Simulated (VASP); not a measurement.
# AlAg in VASP: single point with PBE

Aim: the single point of AlAg with PBE.

Everything below comes from runs of VASP 6.6.1. Logs are shortened: lines on timing, memory, paths and dates and some standing lists are left out, and cuts for length are marked.

## Step 1: The cell of the first run

The cell holds a slab with vacuum, 6 atoms: a = 2.926 Å, b = 2.926 Å, c = 26.069 Å, α = 90.00°, β = 90.00°, γ = 120.00°.

## Step 2: Single point, PBE

Input file INCAR:

```
SYSTEM = AlAg
PREC = Accurate
ENCUT = 400
EDIFF = 1E-6
ISMEAR = -1
SIGMA = 0.05
LREAL = .FALSE.
LASPH = .TRUE.
NELM = 120
ALGO = Normal
ISIF = 2
LWAVE = .FALSE.
LCHARG = .FALSE.
LDIPOL = .TRUE.
IDIPOL = 3
DIPOL = 0.5 0.5 0.500
GGA = PE
NBANDS = 30
GGA_COMPAT = .FALSE.
NELMDL = -8
```

Input file KPOINTS:

```
Automatic mesh
0
G
  10 10 1
  0 0 0
```

Input file POSCAR:

```
AlAg
1.0
    2.9263865524      0.0000000000      0.0000000000
   -1.4631932762      2.5343250957      0.0000000000
    0.0000000000      0.0000000000     26.0690110750
Al Ag
3 3
Direct
    0.0000000000      0.0000000000      0.2876979099
    0.0000000000      0.0000000000      0.4575395820
    0.0000000000      0.0000000000      0.6273812540
    0.6666666700      0.3333333400      0.3726187460
    0.6666666700      0.3333333400      0.5424604180
    0.6666666700      0.3333333400      0.7123020901
```

Potentials or basis: VASP PAW PBE potentials, release 64 (Al, Ag).

The run is started by

```
$ cat potpaw_PBE.64/Al/POTCAR potpaw_PBE.64/Ag/POTCAR > POTCAR
$ mpirun -np 1 vasp_std > vasp.out
```

OUTCAR:

```text
SYSTEM = AlAg
   PREC = Accurate
   ENCUT = 400
   EDIFF = 1E-6
   ISMEAR = -1
   LREAL = .FALSE.
   LASPH = .TRUE.
   NELM = 120
   ISIF = 2
   GGA = PE
   NELMDL = -8

 ion  position               nearest neighbor table
   1  0.000  0.000  0.288-   4 2.78   4 2.78   4 2.78
   2  0.000  0.000  0.458-   5 2.78   4 2.78   5 2.78   5 2.78   4 2.78   4 2.78
   3  0.000  0.000  0.627-   5 2.78   6 2.78   5 2.78   5 2.78   6 2.78   6 2.78
   4  0.667  0.333  0.373-   2 2.78   1 2.78   2 2.78   2 2.78   1 2.78   1 2.78
   5  0.667  0.333  0.542-   2 2.78   3 2.78   2 2.78   2 2.78   3 2.78   3 2.78
   6  0.667  0.333  0.712-   3 2.78   3 2.78   3 2.78

  LATTYP: Found a hexagonal cell.
 ALAT       =     2.9263865524
 C/A-ratio  =     8.9082595919

  Lattice vectors:

 A1 = (   2.9263865524,   0.0000000000,   0.0000000000)
 A2 = (  -1.4631932762,   2.5343250957,   0.0000000000)
 A3 = (   0.0000000000,   0.0000000000,  26.0690110750)

Analysis of symmetry for initial positions (statically):
=====================================================================
 Subroutine PRICEL returns:
 Original cell was already a primitive cell.

 Routine SETGRP: Setting up the symmetry group for a
 hexagonal supercell.

 Subroutine GETGRP returns: Found  6 space group operations
 (whereof  6 operations were pure point group operations)
 out of a pool of 24 trial point group operations.

The static configuration has the point symmetry C_3v.

Analysis of symmetry for dynamics (positions and initial velocities):
=====================================================================
 Subroutine PRICEL returns:
 Original cell was already a primitive cell.

 Routine SETGRP: Setting up the symmetry group for a
 hexagonal supercell.

 Subroutine GETGRP returns: Found  6 space group operations
 (whereof  6 operations were pure point group operations)
 out of a pool of 24 trial point group operations.

The dynamic configuration has the point symmetry C_3v.

 Subroutine INISYM returns: Found  6 space group operations
 (whereof  6 operations are pure point group operations),
 and found     1 'primitive' translations

----------------------------------------------------------------------------------------

                                     Primitive cell

  volume of cell :     193.3386

  direct lattice vectors                    reciprocal lattice vectors
     2.926386552  0.000000000  0.000000000     0.341718355  0.197291184  0.000000000
    -1.463193276  2.534325096  0.000000000     0.000000000  0.394582369  0.000000000
     0.000000000  0.000000000 26.069011075     0.000000000  0.000000000  0.038359721

  length of vectors
     2.926386552  2.926386552 26.069011075     0.394582369  0.394582369  0.038359721

  position of ions in fractional coordinates (direct lattice)
     0.000000000  0.000000000  0.287697910
     0.000000000  0.000000000  0.457539582
     0.000000000  0.000000000  0.627381254
     0.666666670  0.333333340  0.372618746
     0.666666670  0.333333340  0.542460418
     0.666666670  0.333333340  0.712302090

  ion indices of the primitive-cell ions
   primitive index   ion index
                 1           1
                 2           2
                 3           3
                 4           4
                 5           5
                 6           6

----------------------------------------------------------------------------------------

 KPOINTS: Automatic mesh

Automatic generation of k-mesh.
 Grid dimensions read from file:
 generate k-points for:   10   10    1

 Generating k-lattice:

  Cartesian coordinates                     Fractional coordinates (reciprocal lattice)
     0.034171836  0.019729118  0.000000000     0.100000000  0.000000000  0.000000000
     0.000000000  0.039458237  0.000000000     0.000000000  0.100000000  0.000000000
     0.000000000  0.000000000  0.038359721     0.000000000  0.000000000  1.000000000

  Length of vectors
     0.039458237  0.039458237  0.038359721

  Shift w.r.t. Gamma in fractional coordinates (k-lattice)
     0.000000000  0.000000000  0.000000000

 Subroutine IBZKPT returns following result:
 ===========================================

 Found     14 irreducible k-points:

 Following reciprocal coordinates:
            Coordinates               Weight
  0.000000  0.000000  0.000000      1.000000
  0.100000  0.000000  0.000000      6.000000
  0.200000  0.000000  0.000000      6.000000
  0.300000  0.000000  0.000000      6.000000
  0.400000 -0.000000  0.000000      6.000000
  0.500000  0.000000  0.000000      3.000000
  0.100000  0.100000  0.000000      6.000000
  0.200000  0.100000  0.000000     12.000000
  0.300000  0.100000  0.000000     12.000000
  0.400000  0.100000  0.000000     12.000000
  0.200000  0.200000  0.000000      6.000000
  0.300000  0.200000  0.000000     12.000000
  0.400000  0.200000  0.000000      6.000000
  0.300000  0.300000  0.000000      6.000000
   k-points           NKPTS =     14   k-points in BZ     NKDIM =     14   number of bands    NBANDS=     30
   number of dos      NEDOS =    301   number of ions     NIONS =      6
   total plane-waves  NPLWV =  72000
   dimension x,y,z NGX =    20 NGY =   20 NGZ =  180
   dimension x,y,z NGXF=    40 NGYF=   40 NGZF=  360
   ions per type =               3   3
   NGX,Y,Z   is equivalent  to a cutoff of  11.36, 11.36, 11.48 a.u.
   NGXF,Y,Z  is equivalent  to a cutoff of  22.72, 22.72, 22.96 a.u.
 SYSTEM =  AlAg
   PREC   = accura    normal or accurate (medium, high low for compatibility)
   ISTART =      0    job   : 0-new  1-cont  2-samecut
   ICHARG =      2    charge: 1-file 2-atom 10-const
   ISPIN  =      1    spin polarized calculation?
   LNONCOLLINEAR =      F non collinear calculations
   LSORBIT =      F    spin-orbit coupling
   LASPH  =      T    aspherical Exc in radial PAW
   ENCUT  =  400.0 eV  29.40 Ry    5.42 a.u.   4.77  4.77 42.51*2*pi/ulx,y,z
   NELM   =    120;   NELMIN=  2; NELMDL= -8     # of ELM steps
   EDIFF  = 0.1E-05   stopping-criterion for ELM
   LREAL  =      F    real-space projection
   EDIFFG = 0.1E-04   stopping-criterion for IOM
   NSW    =      0    number of steps for IOM
   IBRION =     -1    ionic relax: 0-MD 1-quasi-New 2-CG
   NFREE  =      0    steps in history (QN), initial steepest desc. (CG)
   ISIF   =      2    stress and relaxation
   ISYM   =      2    0-nonsym 1-usesym 2-fastsym
   POTIM  = 0.5000    time-step for ionic-motion
   TEBEG  =    0.0;   TEEND  =   0.0 temperature during run
   PSTRESS=    0.0 pullay stress
   NELECT =      42.0000    total number of electrons
   NUPDOWN=      -1.0000    fix difference up-down
   EMIN   =  10.00;   EMAX   =-10.00  energy-range for DOS
   EFERMI =   0.00;   METHOD = LEGACY
   ISMEAR =    -1;   SIGMA  =   0.05  broadening in eV -4-tet -1-fermi 0-gaus
   EFERMI_NEDOS =   21; number of points for ismear=-14 and -15
   IALGO  =     38    algorithm
   IMIX   =      4    mixing-type and parameters
     AMIX     =   0.40;   BMIX     =  1.00
     AMIX_MAG =   1.60;   BMIX_MAG =  1.00
  volume/ion in A,a.u.               =      32.22       217.45
  Fermi-wavevector in a.u.,A,eV,Ry     =   0.984128  1.859733 13.177359  0.968509
  Thomas-Fermi vector in A             =   2.115338
   LORBIT       =      0    0 simple, 1 ext, 2 COOP (PROOUT), +10 PAW based schemes
   GGA     = PE    functional components
   LHFCALC =     F    Hartree Fock is set to
   AEXX    =    0.0000 exact exchange contribution
   IVDW    =     0    specifies the selected vdW correction
   LEPSILON=     F    determine dielectric tensor
   LRPA    =     F    only Hartree local field effects (RPA)
 non-spin polarized calculation
  energy-cutoff  :      400.00
  volume of cell :      193.34
 maximum number of plane-waves:      3529
 NGX is ok and might be reduce to    20
   NGX =  9   NGY =  9   NGZ = 85

 dipolmoment           0.000000      0.000000     -0.000144 electrons x Angstroem

 number of electron      42.0000010 magnetization

 dipolmoment           0.000000      0.000000      0.016173 electrons x Angstroem

 Free energy of the ion-electron system (eV)
  ---------------------------------------------------
  ext. energy  EPLUGINS =         0.00000000
  ---------------------------------------------------
  free energy    TOTEN  =       -18.81619313 eV

  energy without entropy =      -18.79892309  energy(sigma->0) =      -18.80755811

 E-fermi :   2.3419     XC(G=0):  -6.4880

 val. band max:        2.2553681946   @ k =   0.3000   0.2000   0.0000
 cond. band min:       2.3699409796   @ k =   0.2000   0.0000   0.0000
 fundamental gap:      0.1145727849
 Fermi energy:         2.3419138833

 k-point     1 :       0.0000    0.0000    0.0000
  band No.  band energies     occupation
      1      -7.7250      2.00000
      2      -7.1487      2.00000
      3      -6.3633      2.00000
      4      -4.7891      2.00000
      5      -4.4204      2.00000
      6      -3.9293      2.00000
[... 22 lines left out ...]
     29      10.3869      0.00000
     30      11.5238      0.00000

 k-point     2 :       0.1000    0.0000    0.0000
  band No.  band energies     occupation
      1      -7.4938      2.00000
      2      -6.9323      2.00000
      3      -6.1713      2.00000
      4      -4.5755      2.00000
      5      -4.2635      2.00000
      6      -3.7526      2.00000
[... 22 lines left out ...]
     29      10.5298      0.00000
     30      10.9159      0.00000

 k-point     3 :       0.2000    0.0000    0.0000
  band No.  band energies     occupation
      1      -6.8249      2.00000
      2      -6.3193      2.00000
      3      -5.6369      2.00000
      4      -4.1422      2.00000
      5      -3.9668      2.00000
      6      -3.4239      2.00000
[... 22 lines left out ...]
     29       8.2753      0.00000
     30       9.3440      0.00000

 k-point     4 :       0.3000    0.0000    0.0000
  band No.  band energies     occupation
      1      -5.8160      2.00000
      2      -5.4630      2.00000
      3      -4.9344      2.00000
      4      -4.1456      2.00000
      5      -4.0194      2.00000
      6      -3.6313      2.00000
[... 22 lines left out ...]
     29       8.8738      0.00000
     30       9.2092      0.00000

 k-point     5 :       0.4000   -0.0000    0.0000
  band No.  band energies     occupation
      1      -4.8634      2.00000
      2      -4.7578      2.00000
      3      -4.4913      2.00000
      4      -4.3103      2.00000
      5      -4.0578      2.00000
      6      -3.6735      2.00000
[... 22 lines left out ...]
     29       8.4946      0.00000
     30       8.9055      0.00000
[... 196 lines left out ...]
     29       6.9358      0.00000
     30       8.4585      0.00000

 k-point    12 :       0.3000    0.2000    0.0000
  band No.  band energies     occupation
      1      -4.5397      2.00000
      2      -4.3144      2.00000
      3      -4.0820      2.00000
      4      -3.8365      2.00000
      5      -3.7571      2.00000
      6      -3.4084      2.00000
[... 22 lines left out ...]
     29       6.5829      0.00000
     30       7.6163      0.00000

 k-point    13 :       0.4000    0.2000    0.0000
  band No.  band energies     occupation
      1      -4.3525      2.00000
      2      -4.0915      2.00000
      3      -4.0120      2.00000
      4      -3.8943      2.00000
      5      -3.5221      2.00000
      6      -3.3508      2.00000
[... 22 lines left out ...]
     29       6.3295      0.00000
     30       6.8137      0.00000

 k-point    14 :       0.3000    0.3000    0.0000
  band No.  band energies     occupation
      1      -4.1483      2.00000
      2      -3.9148      2.00000
      3      -3.6367      2.00000
      4      -3.5958      2.00000
      5      -3.5157      2.00000
      6      -3.4618      2.00000
[... 22 lines left out ...]
     29       6.4251      0.00000
     30       7.0263      0.00000

------------------------ aborting loop because EDIFF is reached ----------------------------------------

 vacuum level on the upper side and lower side of the slab       (xc-potential included)         0.130        -0.210

  FORCE on cell =-STRESS in cart. coord.  units (eV):
  Direction    XX          YY          ZZ          XY          YZ          ZX
  --------------------------------------------------------------------------------------
  -------------------------------------------------------------------------------------
  Total       -0.2711699     -0.2711699      1.5340453     -0.0000000      0.0000000      0.0000000
  in kB       -2.2471571     -2.2471571     12.7124777     -0.0000000      0.0000000      0.0000000
  external PRESSURE =       2.7393879 kB  Pullay stress =       0.0000000 kB

 VOLUME and BASIS-vectors are now :
 -----------------------------------------------------------------------------
  energy-cutoff  :      400.00
  volume of cell :      193.34
      direct lattice vectors                 reciprocal lattice vectors
     2.926386552  0.000000000  0.000000000     0.341718355  0.197291184  0.000000000
    -1.463193276  2.534325096  0.000000000     0.000000000  0.394582369  0.000000000
     0.000000000  0.000000000 26.069011075     0.000000000  0.000000000  0.038359721

 POSITION                                       TOTAL-FORCE (eV/Angst)
 -----------------------------------------------------------------------------------
      0.00000      0.00000      7.50000        -0.000000      0.000000     -0.454254
      0.00000      0.00000     11.92760        -0.000000      0.000000      0.044708
      0.00000      0.00000     16.35521        -0.000000      0.000000      0.237214
      1.46319      0.84478      9.71380         0.000000      0.000000      0.321777
      1.46319      0.84478     14.14141        -0.000000     -0.000000     -0.074095
      1.46319      0.84478     18.56901         0.000000      0.000000     -0.075349
 -----------------------------------------------------------------------------------
    total drift:                                0.000001     -0.000015     -0.000328

  FREE ENERGIE OF THE ION-ELECTRON SYSTEM (eV)
  ---------------------------------------------------
  free  energy   TOTEN  =       -18.8161931278 eV

  energy  without entropy=      -18.7989230938  energy(sigma->0) =      -18.80755811

 vacuum level on the upper side and lower side of the slab         7.001         6.610
```

It took 3.3 min on 1 thread of Intel Xeon 8259CL, shared host; peak memory 0.26 GiB.

Results:

```
Free energy            : -18.8162 eV
Largest force          : 0.454 eV/Å
Band gap on the k mesh : zero (bands 21 and 22 overlap by 1.49 eV)
```

Forces in eV/Å, atoms in the order of the input:
```
Al   0.000  0.000 -0.454
Al   0.000  0.000  0.045
Al   0.000  0.000  0.237
Ag   0.000  0.000  0.322
Ag   0.000  0.000 -0.074
Ag   0.000  0.000 -0.075
```

Levels at points of the mesh, in eV from the Fermi level:
```csv
k point,band 18,band 19,band 20,band 21,band 22,band 23,band 24,band 25
"(0.00, 0.00, 0.00)",-4.33,-3.88,-3.88,-2.63,-1.20,1.83,3.28,4.32
"(0.50, 0.00, 0.00)",-2.87,-2.21,-1.81,-1.38,-0.26,1.42,1.68,2.38
```
